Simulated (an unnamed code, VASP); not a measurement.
Mo3F: VASP beside the unnamed code

INCAR

```
SYSTEM = Mo3F
ALGO = Fast ; DIPOL = 0.5 0.5 0.336
EDIFF = 1E-6 ; ENCUT = 520
GGA = PE ; IDIPOL = 3
ISIF = 2 ; ISMEAR = 0
ISPIN = 2 ; LASPH = .True.
LCHARG = .False. ; LDIPOL = .True.
LMAXMIX = 4 ; LORBIT = 11
LREAL = .False. ; LWAVE = .False.
MAGMOM = 0 0 0 1 ; NBANDS = 36
NELM = 150 ; PREC = Accurate
SIGMA = 0.1
```

KPOINTS

```
k-points
0
Gamma
  10 10 1
  0 0 0
```

POSCAR

```
Mo3F
1.0
    2.7370203482      0.0000000000      0.0000000000
   -0.9123401161      2.5804875313      0.0000000000
    0.0000000000      0.0000000000     21.3082144315
Mo F
3 1
Direct
    0.5000000000      0.5000000000      0.1877210319
    0.0000000000      0.0000000000      0.2888163121
    0.5000000000      0.5000000000      0.3899066465
    1.1666666667      0.5000000000      0.4790741366
```

Input for the unnamed code:

```yaml
crystal:
  lattice:
    - [2.7370203482, 0.0, 0.0]
    - [-0.9123401161, 2.5804875313, 0.0]
    - [0.0, 0.0, 21.3082144315]
  atoms:
    - { symbol: Mo, position: [0.5, 0.5, 0.1877210319] }
    - { symbol: Mo, position: [0.0, 0.0, 0.2888163121] }
    - { symbol: Mo, position: [0.5, 0.5, 0.3899066465] }
    - { symbol: F, position: [1.1666666667, 0.5, 0.4790741366], spin: 1.0 }
basis:
  ecutwfc: 420
kpoints:
  mp_grid: { grid: [10, 10, 1] }
hamiltonian:
  xc: pbe
scf:
  occupations: { method: gaussian, width: 0.1 }
output:
  forces: true
  eigenvalues: true
  populations: true
magnetization:
  spin_polarized: true
efield:
  axis: 3
  dipole_correction: true
  ramp_width: 0.04
```

Alike in both runs: task single point; functional PBE; k mesh 10 × 10 × 1; occupations gaussian, width 0.1 eV; collinear spin.

```csv
,VASP,unnamed code
version,VASP 6.6.1,unnamed code
potentials or method,"VASP PAW PBE potentials, release 64 (Mo_sv, F)","scalar-relativistic, plane waves, PAW"
plane-wave cutoff (eV),520,420
valence electrons in the cell,49,49
```

VASP gave:

| Quantity | Value |
| --- | --- |
| gap on the k mesh at the Fermi level (eV) | none |
| rms of the force components (eV/Å) | 1.175 |
| net moment per atom (μB) | 0.00 |

Which values does the unnamed code return?

gap on the k mesh at the Fermi level (eV): none; rms of the force components (eV/Å): 1.194; net moment per atom (μB): 0.00.

Atom by atom the forces differ by 0.023 eV/Å (rms over components). A gap of «none» marks a metal or a gap that the smearing closes. The functional is the same, so the differences come from potentials, cutoffs and numerics. The unnamed code's warnings: seeded moment not kept.

How long it took:

- unnamed code: 82 s of wall time on 1 thread of an Arm Neoverse V1, started by `dft run input.yaml --threads 1 --pin off --max-ram 3072MiB --backend cpu --events-out ev --progress --plain --runs-dir out`.

Each time is that of a single run on a host shared with other jobs, which can slow it. A time includes anything else that the run computed. The unnamed code was a development build. These times show the scale of the cost.
